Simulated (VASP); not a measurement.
A run of VASP 6.6.1:

POSCAR

```
FeO
1.0
    1.5188209023      0.8768916568      2.5195772846
   -1.5188209023      0.8768916568      2.5195772846
    0.0000000000     -1.7537833136      2.5195772846
Fe O
1 1
Direct
    0.0000000000      0.0000000000      0.0000000000
    0.5000000000      0.5000000000      0.5000000000
```

Contents of INCAR.step1:

```
SYSTEM = FeO
PREC = Accurate
ENCUT = 520
EDIFF = 1E-6
ISMEAR = -1
SIGMA = 0.05
LREAL = .FALSE.
LASPH = .TRUE.
NELM = 150
ALGO = Normal
ISIF = 2
LWAVE = .FALSE.
LCHARG = .TRUE.
ISPIN = 2
MAGMOM = 3 0
LMAXMIX = 4
LDAU = .TRUE.
LDAUTYPE = 2
LDAUL = 2 -1
LDAUU = 6 0
LDAUJ = 0 0
LDAUPRINT = 1
GGA = PS
NBANDS = 18
```

The input KPOINTS.step1:

```
regular mesh
0
G
  11 11 11
  0 0 0
```

Contents of INCAR.step2:

```
SYSTEM = FeO
PREC = Accurate
ENCUT = 520
EDIFF = 1E-6
ISMEAR = -5
SIGMA = 0.05
LREAL = .FALSE.
LASPH = .TRUE.
NELM = 150
ALGO = Normal
ISIF = 2
LWAVE = .FALSE.
LCHARG = .FALSE.
ISPIN = 2
MAGMOM = 3 0
LORBIT = 11
LMAXMIX = 4
LDAU = .TRUE.
LDAUTYPE = 2
LDAUL = 2 -1
LDAUU = 6 0
LDAUJ = 0 0
LDAUPRINT = 1
GGA = PS
NBANDS = 18
NEDOS = 1001
ICHARG = 11
```

Contents of KPOINTS.step2:

```
regular mesh
0
G
  17 17 17
  0 0 0
```

Potentials or basis: VASP PAW PBE potentials, release 64 (Fe, O).

Run with:

```sh
$ cat potpaw_PBE.64/Fe/POTCAR potpaw_PBE.64/O/POTCAR > POTCAR
$ cp INCAR.step1 INCAR
$ cp KPOINTS.step1 KPOINTS
$ mpirun -np 1 vasp_std > vasp.out
$ cp INCAR.step2 INCAR
$ cp KPOINTS.step2 KPOINTS
$ mpirun -np 1 vasp_std > vasp.out
```

Hardware: 1 thread of Intel(R) Xeon(R) Platinum 8259CL CPU @ 2.50GHz (Skylake/Cascade Lake) (shared host).

Question: How long does it take, and how much memory?

Answer: Run time: 3.8 min on 1 thread of Intel(R) Xeon(R) Platinum 8259CL CPU @ 2.50GHz (Skylake/Cascade Lake), on a shared host, peak memory 0.36 GiB. Counts: k points 489.
